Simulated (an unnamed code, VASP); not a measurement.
# Two plane-wave programs on CaO

File INCAR:

```
PREC = Accurate
ENCUT = 520
EDIFF = 1E-6
ISMEAR = -1
SIGMA = 0.02
LREAL = F
LASPH = T
NELM = 80
ALGO = Normal
ISIF = 2
LWAVE = F
LCHARG = F
GGA = PE
NBANDS = 15
```

The input KPOINTS:

```
Automatic mesh
0
Gamma
  8 8 8
```

POSCAR

```
CaO
1.0
    2.9032089648      0.0043548134      0.0000000000
    0.0043548134      2.9032089648      0.0000000000
    0.0000000000      0.0000000000      2.9032089648
Ca O
1 1
Direct
    0.0000000000      0.0000000000      0.0000000000
    0.5000000000      0.5000000000      0.5000000000
```

Input for the unnamed code:

```yaml
crystal:
  lattice:
    - [2.9032089648, 0.0043548134, 0.0]
    - [0.0043548134, 2.9032089648, 0.0]
    - [0.0, 0.0, 2.9032089648]
  atoms:
    - { symbol: Ca, position: [0.0, 0.0, 0.0] }
    - { symbol: O, position: [0.5, 0.5, 0.5] }
kpoints:
  mp_grid: { grid: [8, 8, 8] }
  band_path:
    path: [[0.0, 0.0, 0.0], [0.0, 0.5, 0.0], [0.5, 0.5, 0.0], [0.5, 0.5, 0.5]]
    npoints: 1
hamiltonian:
  xc: pbe
scf:
  occupations: { method: fermi_dirac, width: 0.02 }
  n_extra_bands: 4
output:
  forces: true
  stress: true
  eigenvalues: true
```

Change from the starting cell: shear_xy strain +0.3%.

Alike in both runs: task single point; functional PBE; k mesh 8 × 8 × 8; occupations fermi-dirac, width 0.02 eV; no spin polarisation.

|  | VASP | unnamed code |
| --- | --- | --- |
| version | VASP 6.6.1 | unnamed code |
| potentials or method | VASP PAW PBE potentials, release 64 (Ca_sv, O) | plane waves, PAW |
| plane-wave cutoff (eV) | 520 | 420 |
| valence electrons in the cell | 16 | 16 |

VASP gave:

| Item | Value |
| --- | --- |
| gap on the k mesh at the Fermi level (eV) | 2.76 |
| pressure (GPa) | 4.3 |

Which values does the unnamed code return?

gap on the k mesh at the Fermi level (eV): 2.77; pressure (GPa): 3.6.

With one functional, cell and mesh, what is left measures potentials, basis and numerics.
